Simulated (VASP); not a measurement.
Runs of VASP 6.6.1 on BaTiO3. The structure is that of space group P4/mmm (No. 123), or close to it. The cells are those of the table. 

| cell | gap on the mesh (eV) | pressure (GPa) |
| --- | --- | --- |
| a = 4.133, b = 4.133, c = 5.036 Å, 5 atoms | none | -3.1 |
| a = 4.154, b = 4.154, c = 5.036 Å, 5 atoms | none | (b) |
| a = 4.112, b = 4.112, c = 5.036 Å, 5 atoms | none | -2.1 |
| a = 4.092, b = 4.092, c = 5.036 Å, 5 atoms | none | -1.0 |
| a = 4.071, b = 4.071, c = 5.036 Å, 5 atoms | none | (a) |

Alike in all rows: task single point; level r2SCAN; potentials or basis VASP PAW PBE potentials, release 64 (Ba_sv, Ti_sv, O); no spin polarisation; k mesh 6 × 6 × 4; cutoff (eV) 660; smearing fermi-dirac 0.05 eV.

Problem. Estimate the missing entries.

Solution. (a) 0.2; (b) -4.0.

Caveats: the PAW data sets were made with another functional, which shifts forces and pressure a little; spin-orbit coupling is left out, which moves the levels of the heavy elements; the cell stands under tension (at least some runs).

A k mesh can miss the band edges, and the runs leave out spin-orbit coupling on Ba.

A gap of «none» marks levels without a gap at the run's occupations.

Run times: 5 timed runs behind this (r2SCAN single point; inputs of 5 atoms) needed 5.9 to 6.9 min of wall time each (median 6.5 min), on one MPI rank of Intel Xeon Platinum 8375C (Ice Lake). Launch command: `mpirun -np 1 vasp_std > vasp.out`. The hosts were shared, so the times are rough.
